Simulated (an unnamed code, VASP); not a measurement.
**Two plane-wave programs on ZrSi2**

```
CELL_PARAMETERS angstrom
-3.70518 0.00000 0.00000
0.00000 0.00000 -3.67907
0.00000 -15.28803 0.00000
ATOMIC_POSITIONS crystal
Zr 0.00000 0.25000 0.69371
Zr 0.50000 0.25000 0.21006
Zr 0.00000 0.75000 0.89749
Zr 0.50000 0.75000 0.41384
Si 0.00000 0.25000 0.36332
Si 0.50000 0.25000 0.84696
Si 0.00000 0.75000 0.26059
Si 0.50000 0.75000 0.74424
Si 0.00000 0.25000 0.07043
Si 0.50000 0.25000 0.55408
Si 0.00000 0.75000 0.55347
Si 0.50000 0.75000 0.06983
```

Alike in both runs: task single point; functional PBE; k mesh 13 × 13 × 4; occupations gaussian, width 0.15 eV; no spin polarisation.

```csv
,VASP,unnamed code
version,VASP 6.6.1,unnamed code
potentials or method,"VASP PAW PBE potentials, release 64 (Zr_sv, Si)","scalar-relativistic, plane waves, PAW"
plane-wave cutoff (eV),500,420
valence electrons in the cell,80,80
```

```tsv
	VASP	unnamed code	unnamed code less VASP
gap on the k mesh at the Fermi level (eV)	none	none	-
pressure (GPa)	-2.3	-2.3	-0.03
traceless stress, the component that is largest in VASP (GPa)	-2.33	-2.33	+0.001
rms of the force components (eV/Å)	0.386	0.385	-0.0011
```

Atom by atom the forces differ by 0.004 eV/Å (rms over components). A gap of «none» marks a metal or a gap that the smearing closes. The functional is the same, so the differences come from potentials, cutoffs and numerics.

Cost of the runs:

|  | VASP | unnamed code |
| --- | --- | --- |
| wall time | not given | 69 s |
| run on | 1 core | 2 threads |
| processor | virtual AMD Turin | Intel Xeon at 2.7 GHz |
| launch command | `mpirun -np 1 vasp_std > vasp.out` | `dft run input.yaml --threads 2 --pin off --max-ram 5120MiB --backend cpu --events-out ev --progress --plain --runs-dir out` |

Each run was timed once on a shared host, so it is rough. A time includes anything else that the run computed. The unnamed code was a development build. These times show the scale of the cost.
